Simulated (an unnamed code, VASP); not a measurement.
**One calculation of Al2O3, two programs**

Contents of INCAR:

```
PREC = Accurate ; ENCUT = 600
EDIFF = 1E-6 ; ISMEAR = 0
SIGMA = 0.05 ; LREAL = False
LASPH = True ; NELM = 120
ALGO = Normal ; ISIF = 2
LWAVE = False ; LCHARG = False
GGA = PS ; NBANDS = 20
GGA_COMPAT = False
```

KPOINTS

```
Automatic mesh
0
Gamma
  9 9 9
```

POSCAR

```
Al2O3
1.0
    1.5342500000      0.8857996505      5.6580333333
   -1.5342500000      0.8857996505      5.6580333333
    0.0000000000     -1.7715993010      5.6580333333
Al O
2 3
Direct
    0.8070662345      0.8070662345      0.8070662345
    0.3067220637      0.3067220637      0.3067220637
    0.9717869623      0.9717869623      0.9717869623
    0.4178883852      0.4178883852      0.4178883852
    0.1935353343      0.1935353343      0.1935353343
```

Input for the unnamed code:

```yaml
crystal:
  lattice:
    - [1.53425, 0.8857996505, 5.6580333333]
    - [-1.53425, 0.8857996505, 5.6580333333]
    - [0.0, -1.771599301, 5.6580333333]
  atoms:
    - { symbol: Al, position: [0.8070662345, 0.8070662345, 0.8070662345] }
    - { symbol: Al, position: [0.3067220637, 0.3067220637, 0.3067220637] }
    - { symbol: O, position: [0.9717869623, 0.9717869623, 0.9717869623] }
    - { symbol: O, position: [0.4178883852, 0.4178883852, 0.4178883852] }
    - { symbol: O, position: [0.1935353343, 0.1935353343, 0.1935353343] }
basis:
  ecutwfc: 520.0
kpoints:
  mp_grid: { grid: [9, 9, 9] }
hamiltonian:
  xc: pbesol
  pseudopotentials: { kind: paw, paw: { folder: soft_1 } }
scf:
  occupations: { method: gaussian, width: 0.05 }
output:
  forces: true
  stress: true
  eigenvalues: true
```

Alike in both runs: task single point; functional PBEsol; k mesh 9 × 9 × 9; occupations gaussian, width 0.05 eV; no spin polarisation.

|  | VASP | unnamed code |
| --- | --- | --- |
| version | VASP 6.6.1 | unnamed code |
| potentials or method | VASP PAW PBE potentials, release 64 (Al, O), cutoff 600 eV | scalar-relativistic, plane waves, PAW |
| valence electrons in the cell | 24 | 24 |

|  | VASP | unnamed code | unnamed code less VASP |
| --- | --- | --- | --- |
| gap on the k mesh at the Fermi level (eV) | 3.81 | 3.81 | -0.002 |
| least direct gap on the mesh (eV) | 3.81 | 3.81 | -0.002 |
| pressure (GPa) | -3.9 | -3.8 | +0.10 |
| traceless stress, the component that is largest in VASP (GPa) | 8.37 | 8.39 | +0.025 |
| rms of the force components (eV/Å) | 0.096 | 0.094 | -0.0020 |

VASP's potentials were made for PBE, not for PBEsol, and the unnamed code warns of the same on its side. Atom by atom the forces differ by 0.002 eV/Å (rms over components). With one functional, cell and mesh, what is left measures potentials, basis and numerics.

Run times:

- unnamed code: 3.7 s of wall time on 1 thread of an Intel Xeon 6975P-C (Granite Rapids), started by `dft run input.yaml --threads 1 --pin off --max-ram 2048MiB --backend cpu --events-out ev --progress --plain --runs-dir out`.

Each run was timed once on a shared host, so it is rough. A time includes anything else that the run computed. The unnamed code was a development build. These times show the scale of the cost.
